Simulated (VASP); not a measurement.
# MnSb (F-43m) in VASP: further runs

The runs below take MnSb through single point, with r2SCAN, r2SCAN+D3(BJ).

Program: VASP 6.6.1. These are calculated values, not measurements. Logs are shortened: lines on timing, memory, paths and dates and some standing lists are left out, and cuts for length are marked.

**1. The cell of the first run**

Symmetry: F-43m, No. 216, cubic system. Conventional cell: a = 6.201 Å, b = 6.201 Å, c = 6.201 Å, α = 90.00°, β = 90.00°, γ = 90.00°. Within 3.5 Å of Mn (site symmetry -43m) lie 4 Sb at 2.68 Å. Sb (site symmetry -43m) has 4 Mn at 2.68 Å within 3.5 Å.

**2. Single point, r2SCAN, collinear spin, ferromagnetic start**

Input file POSCAR:

```
MnSb
1.0
    0.0000000000      3.1002856324      3.1002856324
    3.1002856324      0.0000000000      3.1002856324
    3.1002856324      3.1002856324      0.0000000000
Mn Sb
1 1
Direct
    0.0000000000      0.0000000000      0.0000000000
    0.2500000000      0.2500000000      0.2500000000
```

Input file INCAR.step1:

```
SYSTEM = MnSb
PREC = Accurate ; ENCUT = 520
ISMEAR = 0 ; SIGMA = 0.05
LREAL = .False. ; LASPH = .True.
NELM = 150 ; ISPIN = 2
MAGMOM = 4.53 0 ; LMAXMIX = 4
NBANDS = 20 ; GGA = PE
ALGO = Normal ; EDIFF = 1E-4
LWAVE = .True. ; LCHARG = .False.
```

Input file INCAR.step2:

```
SYSTEM = MnSb
PREC = Accurate ; ENCUT = 520
EDIFF = 1E-6 ; ISMEAR = 0
SIGMA = 0.05 ; LREAL = .False.
LASPH = .True. ; NELM = 150
ALGO = Normal ; ISIF = 2
LWAVE = .False. ; LCHARG = .False.
ISPIN = 2 ; MAGMOM = 4.53 0
LORBIT = 11 ; LMAXMIX = 4
METAGGA = R2SCAN ; LMIXTAU = .True.
NBANDS = 20 ; ISTART = 1
```

Input file KPOINTS:

```
Automatic mesh
0
Gamma
  10 10 10
  0 0 0
```

Potentials or basis: VASP PAW PBE potentials, release 64 (Mn_pv, Sb).

The run is started by

```bash
cat potpaw_PBE.64/Mn_pv/POTCAR potpaw_PBE.64/Sb/POTCAR > POTCAR
cp INCAR.step1 INCAR
mpirun -np 1 vasp_std > vasp.out
cp INCAR.step2 INCAR
mpirun -np 1 vasp_std > vasp.out
```

OUTCAR:

```text
SYSTEM = MnSb
   PREC = Accurate
   ENCUT = 520
   EDIFF = 1E-6
   ISMEAR = 0
   LREAL = .False.
   LASPH = .True.
   NELM = 150
   ISIF = 2
   ISPIN = 2
   LORBIT = 11
   METAGGA = R2SCAN
   ISTART = 1

 ion  position               nearest neighbor table
   1  0.000  0.000  0.000-   2 2.68   2 2.68   2 2.68   2 2.68
   2  0.250  0.250  0.250-   1 2.68   1 2.68   1 2.68   1 2.68

  LATTYP: Found a face centered cubic cell.
 ALAT       =     6.2005712648

  Lattice vectors:

 A1 = (   0.0000000000,   3.1002856324,   3.1002856324)
 A2 = (   3.1002856324,   0.0000000000,   3.1002856324)
 A3 = (   3.1002856324,   3.1002856324,   0.0000000000)

Analysis of symmetry for initial positions (statically):
=====================================================================
 Subroutine PRICEL returns:
 Original cell was already a primitive cell.

 Routine SETGRP: Setting up the symmetry group for a
 face centered cubic supercell.

 Subroutine GETGRP returns: Found 24 space group operations
 (whereof 24 operations were pure point group operations)
 out of a pool of 48 trial point group operations.

The static configuration has the point symmetry T_d .

Analysis of symmetry for dynamics (positions and initial velocities):
=====================================================================
 Subroutine PRICEL returns:
 Original cell was already a primitive cell.

 Routine SETGRP: Setting up the symmetry group for a
 face centered cubic supercell.

 Subroutine GETGRP returns: Found 24 space group operations
 (whereof 24 operations were pure point group operations)
 out of a pool of 48 trial point group operations.

The dynamic configuration has the point symmetry T_d .

Analysis of structural, dynamic, and magnetic symmetry:
=====================================================================
 Subroutine PRICEL returns:
 Original cell was already a primitive cell.

 Routine SETGRP: Setting up the symmetry group for a
 face centered cubic supercell.

 Subroutine GETGRP returns: Found 24 space group operations
 (whereof 24 operations were pure point group operations)
 out of a pool of 48 trial point group operations.

The overall configuration has the point symmetry T_d .

 Subroutine INISYM returns: Found 24 space group operations
 (whereof 24 operations are pure point group operations),
 and found     1 'primitive' translations

----------------------------------------------------------------------------------------

                                     Primitive cell

  volume of cell :      59.5985

  direct lattice vectors                    reciprocal lattice vectors
     0.000000000  3.100285632  3.100285632    -0.161275463  0.161275463  0.161275463
     3.100285632  0.000000000  3.100285632     0.161275463 -0.161275463  0.161275463
     3.100285632  3.100285632  0.000000000     0.161275463  0.161275463 -0.161275463

  length of vectors
     4.384465989  4.384465989  4.384465989     0.279337295  0.279337295  0.279337295

  position of ions in fractional coordinates (direct lattice)
     0.000000000  0.000000000  0.000000000
     0.250000000  0.250000000  0.250000000

  ion indices of the primitive-cell ions
   primitive index   ion index
                 1           1
                 2           2

----------------------------------------------------------------------------------------

 KPOINTS: Automatic mesh

Automatic generation of k-mesh.
 Grid dimensions read from file:
 generate k-points for:   10   10   10

 Generating k-lattice:

  Cartesian coordinates                     Fractional coordinates (reciprocal lattice)
    -0.016127546  0.016127546  0.016127546     0.100000000  0.000000000  0.000000000
     0.016127546 -0.016127546  0.016127546     0.000000000  0.100000000  0.000000000
     0.016127546  0.016127546 -0.016127546     0.000000000  0.000000000  0.100000000

  Length of vectors
     0.027933730  0.027933730  0.027933730

  Shift w.r.t. Gamma in fractional coordinates (k-lattice)
     0.000000000  0.000000000  0.000000000

 Subroutine IBZKPT returns following result:
 ===========================================

 Found     47 irreducible k-points:

 Following reciprocal coordinates:
            Coordinates               Weight
  0.000000  0.000000  0.000000      1.000000
  0.100000  0.000000  0.000000      8.000000
  0.200000  0.000000  0.000000      8.000000
  0.300000  0.000000  0.000000      8.000000
  0.400000  0.000000  0.000000      8.000000
  0.500000  0.000000  0.000000      4.000000
[... 16 lines left out ...]
  0.300000  0.300000  0.000000      6.000000
  0.400000  0.300000  0.000000     24.000000
 [... further k-points ...]
   k-points           NKPTS =     47   k-points in BZ     NKDIM =     47   number of bands    NBANDS=     20
   number of dos      NEDOS =    301   number of ions     NIONS =      2
   total plane-waves  NPLWV =  46656
   dimension x,y,z NGX =    36 NGY =   36 NGZ =   36
   dimension x,y,z NGXF=    72 NGYF=   72 NGZF=   72
   ions per type =               1   1
   NGX,Y,Z   is equivalent  to a cutoff of  13.65, 13.65, 13.65 a.u.
   NGXF,Y,Z  is equivalent  to a cutoff of  27.30, 27.30, 27.30 a.u.
 SYSTEM =  MnSb
   PREC   = accura    normal or accurate (medium, high low for compatibility)
   ISTART =      1    job   : 0-new  1-cont  2-samecut
   ICHARG =      0    charge: 1-file 2-atom 10-const
   ISPIN  =      2    spin polarized calculation?
   LNONCOLLINEAR =      F non collinear calculations
   LSORBIT =      F    spin-orbit coupling
   LASPH  =      T    aspherical Exc in radial PAW
   ENCUT  =  520.0 eV  38.22 Ry    6.18 a.u.   8.15  8.15  8.15*2*pi/ulx,y,z
   NELM   =    150;   NELMIN=  2; NELMDL=  0     # of ELM steps
   EDIFF  = 0.1E-05   stopping-criterion for ELM
   LREAL  =      F    real-space projection
   EDIFFG = 0.1E-04   stopping-criterion for IOM
   NSW    =      0    number of steps for IOM
   IBRION =     -1    ionic relax: 0-MD 1-quasi-New 2-CG
   NFREE  =      0    steps in history (QN), initial steepest desc. (CG)
   ISIF   =      2    stress and relaxation
   ISYM   =      2    0-nonsym 1-usesym 2-fastsym
   POTIM  = 0.5000    time-step for ionic-motion
   TEBEG  =    0.0;   TEEND  =   0.0 temperature during run
   PSTRESS=    0.0 pullay stress
   NELECT =      18.0000    total number of electrons
   NUPDOWN=      -1.0000    fix difference up-down
   EMIN   =  10.00;   EMAX   =-10.00  energy-range for DOS
   EFERMI =   0.00;   METHOD = LEGACY
   ISMEAR =     0;   SIGMA  =   0.05  broadening in eV -4-tet -1-fermi 0-gaus
   EFERMI_NEDOS =   21; number of points for ismear=-14 and -15
   IALGO  =     38    algorithm
   IMIX   =      4    mixing-type and parameters
     AMIX     =   0.40;   BMIX     =  1.00
     AMIX_MAG =   1.60;   BMIX_MAG =  1.00
  volume/ion in A,a.u.               =      29.80       201.10
  Fermi-wavevector in a.u.,A,eV,Ry     =   1.098383  2.075644 16.414696  1.206446
  Thomas-Fermi vector in A             =   2.234760
   LORBIT       =     11    0 simple, 1 ext, 2 COOP (PROOUT), +10 PAW based schemes
   METAGGA = R2SCAN    functional components
   LHFCALC =     F    Hartree Fock is set to
   AEXX    =    0.0000 exact exchange contribution
   IVDW    =     0    specifies the selected vdW correction
   LEPSILON=     F    determine dielectric tensor
   LRPA    =     F    only Hartree local field effects (RPA)
 spin polarized calculation
 Gauss-broadening in eV      SIGMA  =   0.05
  energy-cutoff  :      520.00
  volume of cell :       59.60
 maximum number of plane-waves:      1639
 NGX is ok and might be reduce to    36

 number of electron      18.0000012 magnetization       4.0000004

 Free energy of the ion-electron system (eV)
  ---------------------------------------------------
  ext. energy  EPLUGINS =         0.00000000
  ---------------------------------------------------
  free energy    TOTEN  =       -40.34658589 eV

  energy without entropy =      -40.34540777  energy(sigma->0) =      -40.34599683

 E-fermi :   3.9902     XC(G=0):  -9.4122

 val. band max:        3.9888595617   @ k =   0.4000   0.2000   0.0000
 cond. band min:       4.0150008556   @ k =  -0.4000   0.3000   0.0000
 fundamental gap:      0.0261412939
 Fermi energy:         3.9902433851

 spin component 1

 k-point     1 :       0.0000    0.0000    0.0000
  band No.  band energies     occupation
      1     -48.8614      1.00000
      2     -48.8614      1.00000
      3     -48.8613      1.00000
      4      -6.0536      1.00000
      5       0.0264      1.00000
      6       0.0264      1.00000
[... 12 lines left out ...]
     19      14.6603      0.00000
     20      14.8502      0.00000
[... 507 lines left out ...]
 k-point    24 :       0.4000    0.3000    0.0000
  band No.  band energies     occupation
      1     -48.8623      1.00000
      2     -48.8617      1.00000
      3     -48.8616      1.00000
      4      -4.9046      1.00000
      5      -0.3611      1.00000
      6       0.3300      1.00000
[... 12 lines left out ...]
     19      17.2285      0.00000
     20      18.3266      0.00000

 [... further k-points ...]

 spin component 2

 k-point     1 :       0.0000    0.0000    0.0000
  band No.  band energies     occupation
      1     -43.1758      1.00000
      2     -43.1758      1.00000
      3     -43.1756      1.00000
      4      -6.3426      1.00000
      5       2.7734      1.00000
      6       2.7734      1.00000
[... 12 lines left out ...]
     19      15.3243      0.00000
     20      15.4966      0.00000
[... 507 lines left out ...]
 k-point    24 :       0.4000    0.3000    0.0000
  band No.  band energies     occupation
      1     -43.1773      1.00000
      2     -43.1764      1.00000
      3     -43.1762      1.00000
      4      -5.2935      1.00000
      5       0.8430      1.00000
      6       2.4468      1.00000
[... 12 lines left out ...]
     19      17.9229      0.00000
     20      19.1254      0.00000

 [... further k-points ...]

------------------------ aborting loop because EDIFF is reached ----------------------------------------

  FORCE on cell =-STRESS in cart. coord.  units (eV):
  Direction    XX          YY          ZZ          XY          YZ          ZX
  --------------------------------------------------------------------------------------
  -------------------------------------------------------------------------------------
  Total        0.0251681      0.0251681      0.0251681      0.0000000      0.0000000     -0.0000000
  in kB        0.6765908      0.6765908      0.6765908      0.0000000      0.0000000     -0.0000000
  external PRESSURE =       0.6765908 kB  Pullay stress =       0.0000000 kB

 VOLUME and BASIS-vectors are now :
 -----------------------------------------------------------------------------
  energy-cutoff  :      520.00
  volume of cell :       59.60
      direct lattice vectors                 reciprocal lattice vectors
     0.000000000  3.100285632  3.100285632    -0.161275463  0.161275463  0.161275463
     3.100285632  0.000000000  3.100285632     0.161275463 -0.161275463  0.161275463
     3.100285632  3.100285632  0.000000000     0.161275463  0.161275463 -0.161275463

 POSITION                                       TOTAL-FORCE (eV/Angst)
 -----------------------------------------------------------------------------------
      0.00000      0.00000      0.00000        -0.000000     -0.000000      0.000000
      1.55014      1.55014      1.55014         0.000000      0.000000     -0.000000
 -----------------------------------------------------------------------------------
    total drift:                                0.000016      0.000016      0.000016

  FREE ENERGIE OF THE ION-ELECTRON SYSTEM (eV)
  ---------------------------------------------------
  free  energy   TOTEN  =       -40.3465858914 eV

  energy  without entropy=      -40.3454077712  energy(sigma->0) =      -40.34599683

 total charge

# of ion       s       p       d       tot
------------------------------------------
    1        0.338   6.196   4.875  11.409
    2        1.122   1.369   0.021   2.512
--------------------------------------------------
tot          1.460   7.565   4.896  13.921

 magnetization (x)

# of ion       s       p       d       tot
------------------------------------------
    1        0.067   0.034   4.023   4.124
    2       -0.007  -0.284   0.011  -0.280
--------------------------------------------------
tot          0.060  -0.250   4.034   3.844
```

Wall time 2.8 min (1 thread of Intel Xeon 6975P-C (Granite Rapids), shared host); peak memory 0.31 GiB.

What came out:

```yaml
Free_energy: -40.3466 eV
Pressure: 0.1 GPa
Band_gap_on_the_k_mesh: zero (filled and empty bands overlap)
Net_moment: 4.00 μB per cell
Site_moments: Mn +4.12; Sb -0.28 μB
Valence_electrons_inside_the_program's_atomic_spheres: Mn 11.41; Sb 2.51
```

Levels at points of the mesh, in eV from the Fermi level:
Spin up:
| k point | band 8 | band 9 | band 10 | band 11 | band 12 | band 13 | band 14 | band 15 |
| --- | --- | --- | --- | --- | --- | --- | --- | --- |
| (0.00, 0.00, 0.00) | -3.46 | -3.46 | 2.44 | 2.44 | 2.44 | 3.63 | 5.52 | 5.52 |
| (0.50, 0.00, 0.00) | -3.39 | -3.39 | -3.08 | 1.06 | 1.06 | 3.89 | 6.16 | 6.16 |
| (0.50, 0.50, 0.00) | -3.39 | -3.14 | -2.74 | -0.76 | -0.76 | 3.27 | 4.00 | 11.65 |
Spin down:
```
           k point  band 5  band 6  band 7  band 8  band 9  band 10
(0.00, 0.00, 0.00)   -1.22   -1.22   -1.22    1.77    1.77     4.39
(0.50, 0.00, 0.00)   -3.78   -1.17   -1.17    1.53    1.78     1.78
(0.50, 0.50, 0.00)   -3.64   -1.45   -1.45    0.84    1.60     1.94
```

Caveat: the PAW data sets were made with another functional, which shifts forces and pressure a little; spin-orbit coupling is left out, which moves the levels of the heavy elements; a cell with one magnetic atom can't hold antiferromagnetic order, which such compounds often take.

(Continued in part 2 of 2.)

The gap in the log of VASP goes by the Fermi energy; the results here count the filled bands.